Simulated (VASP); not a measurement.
Crystal: ZnCd3S4.

```
Zn Cd S
1.0
     5.75955    0.00000    0.00000
     0.00000    5.75955    0.00000
     0.00000    0.00000    5.75955
Zn Cd S
1 3 4
Cartesian
  0.0000 0.0000 0.0000
  0.0000 2.8798 2.8798
  2.8798 2.8798 0.0000
  2.8798 0.0000 2.8798
  4.3980 4.3980 1.3615
  4.3980 1.3615 4.3980
  1.3615 4.3980 4.3980
  1.3615 1.3615 1.3615
```

```yaml
Program: VASP 6.6.1
Task: relaxation of cell and atoms
Functional: LDA
Potentials_or_basis: VASP PAW LDA potentials, release 64 (Zn, Cd, S)
Cutoff: 500 eV
k_mesh: 4 × 4 × 4
Occupations: gaussian, width 0.01 eV
Spin: no spin polarisation
```

At the start: pressure -3.6 GPa; volume 23.88 Å³/atom.

Task: How do energy, volume and symmetry change on relaxing?

Result: Over 3 steps the energy falls by 15.6 meV/atom and the volume is 22.56 Å³/atom (-5.5 %); space group P-43m (No. 215, to 0.1 Å) before and after.

The path:
```csv
step,energy change (eV),largest force (eV/Å),pressure (GPa),volume (Å³)
1,0.0000,0.0389,-3.60,191.06
2,-0.1049,0.0273,1.66,176.58
3,-0.1249,0.0064,0.00,180.51
```

Final structure:
```
CELL_PARAMETERS angstrom
5.65154 0.00000 0.00000
0.00000 5.65154 0.00000
0.00000 0.00000 5.65154
ATOMIC_POSITIONS crystal
Zn 0.00000 0.00000 0.00000
Cd 0.00000 0.50000 0.50000
Cd 0.50000 0.50000 0.00000
Cd 0.50000 0.00000 0.50000
S 0.76347 0.76347 0.23653
S 0.76347 0.23653 0.76347
S 0.23653 0.76347 0.76347
S 0.23653 0.23653 0.23653
```

The LDA cell relaxation behind this (8 atoms in its input) needed 3.7 min (wall time) on one MPI rank of Intel Xeon 8481C. Launch command: `mpirun -np 1 vasp_std > vasp.out`. The host was shared with other jobs, which can slow a run.
